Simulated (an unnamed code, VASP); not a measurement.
# Two plane-wave programs on Ba

Contents of INCAR:

```
PREC     = Accurate       # precision mode
ENCUT    = 600            # plane-wave cutoff, eV
EDIFF    = 1E-7           # SCF threshold, eV
ISMEAR   = -1             # smearing method
SIGMA    = 0.1            # smearing width, eV
LREAL    = False          # projectors in reciprocal space
LASPH    = True           # aspherical terms in the spheres
NELM     = 80             # most SCF steps
ALGO     = Normal         # electronic algorithm
ISIF     = 3              # what is computed and relaxed
LWAVE    = False          # write WAVECAR
LCHARG   = False          # write CHGCAR
GGA      = RP             # functional
IBRION   = 2              # ionic algorithm
NSW      = 80             # ionic steps
EDIFFG   = -0.01          # ionic threshold
```

File KPOINTS:

```
Automatic mesh
0
Gamma
  8 8 3
```

POSCAR

```
Ba
1.0
    4.4544873730      0.0000000000      0.0000000000
   -2.2272436865      3.8576992259      0.0000000000
    0.0000000000      0.0000000000     14.5483557602
Ba
4
Direct
    0.0000000000      0.0000000000      0.0000000000
    0.0000000000      0.0000000000      0.5000000000
    0.3333333333      0.6666666667      0.2500000000
    0.6666666667      0.3333333333      0.7500000000
```

Input for the unnamed code:

```yaml
crystal:
  lattice:
    - [4.454487373, 0.0, 0.0]
    - [-2.2272436865, 3.8576992259, 0.0]
    - [0.0, 0.0, 14.5483557602]
  atoms:
    - { symbol: Ba, position: [0.0, 0.0, 0.0] }
    - { symbol: Ba, position: [0.0, 0.0, 0.5] }
    - { symbol: Ba, position: [0.3333333333, 0.6666666667, 0.25] }
    - { symbol: Ba, position: [0.6666666667, 0.3333333333, 0.75] }
hamiltonian:
  xc: rpbe
  pseudopotentials:
    kind: paw
    paw:
      Ba: "pseudopotentials/Ba.paw"
basis:
  ecutwfc: 420
  fft_grid_basis: typed
kpoints:
  mp_grid: { grid: [8, 8, 3], shift: [0, 0, 0] }
magnetization:
  spin_polarized: false
scf:
  occupations: { method: fermi_dirac, width: 0.1 }
relax:
  max_steps: 60
  f_tol: 0.01
  cell: {}
```

Alike in both runs: task relaxation of cell and atoms; functional RPBE; k mesh 8 × 8 × 3; occupations fermi-dirac, width 0.1 eV; no spin polarisation.

|  | VASP | unnamed code |
| --- | --- | --- |
| version | VASP 6.6.1 | unnamed code |
| potentials or method | VASP PAW PBE potentials, release 64 (Ba_sv) | plane waves (420 eV) with PAW, scalar-relativistic |
| plane-wave cutoff (eV) | 600 | 420 |
| valence electrons in the cell | 40 | 40 |

The unnamed code gave:

| Quantity | Value |
| --- | --- |
| relaxed volume (Å³/atom) | 69.30 |
| relaxed length of the cell vector where the two differ most in proportion (Å) | 4.610 |

**Question.** Estimate VASP's values.

**Answer.** Relaxed volume (Å³/atom): 70.01; relaxed length of the cell vector where the two differ most in proportion (Å): 4.626.

VASP's potentials were made for PBE, not for RPBE.

Neither program's run includes spin-orbit coupling.

Run times:

- unnamed code: 13 s of wall time on 2 threads of an Arm Neoverse V2.

Each run was timed once on a host shared with other jobs, which can slow it. The unnamed code's time covers its whole relaxation, of 4 steps. The unnamed code was a development build. These times show the scale of the cost.
